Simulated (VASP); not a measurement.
Here is a VASP 6.6.1 calculation.

Contents of INCAR:

```
SYSTEM = Ag
PREC = Accurate
ENCUT = 520
EDIFF = 1E-6
ISMEAR = 0
SIGMA = 0.15
LREAL = .False.
LASPH = .True.
NELM = 60
ALGO = Fast
ISIF = 2
LWAVE = .False.
LCHARG = .False.
GGA = PS
NBANDS = 18
```

KPOINTS

```
Automatic mesh
0
Gamma
  24 24 14
  0 0 0
```

The input POSCAR:

```
Ag
1.0
    2.6376976549      0.0000000000      0.0000000000
   -1.3188488275      2.2843131767      0.0000000000
    0.0000000000      0.0000000000      4.5030863317
Ag
2
Direct
    0.3333333333      0.6666666667      0.2500000000
    0.6666666667      0.3333333333      0.7500000000
```

Potentials or basis: VASP PAW PBE potentials, release 64 (Ag).

Run with:

```console
$ cat potpaw_PBE.64/Ag/POTCAR > POTCAR
$ mpirun -np 1 vasp_std > vasp.out
```

(1) Predict the band gap on the k mesh.

(2) What does it give for the pressure?

Results:

(1) zero (bands 11 and 12 overlap by 8.75 eV).

(2) 43.7 GPa.

Caveat: the cell differs from its parent crystal (strain -0.080 along x and y, -0.040 along z); the stress differs along the axes, from 36 to 48 GPa; the PAW data sets were made with another functional, which shifts forces and pressure a little.

The PBEsol single point behind this (2 atoms in its input) took 3.2 min on one MPI rank of Intel Xeon Platinum 8259CL (Skylake/Cascade Lake). The host was shared with other jobs.
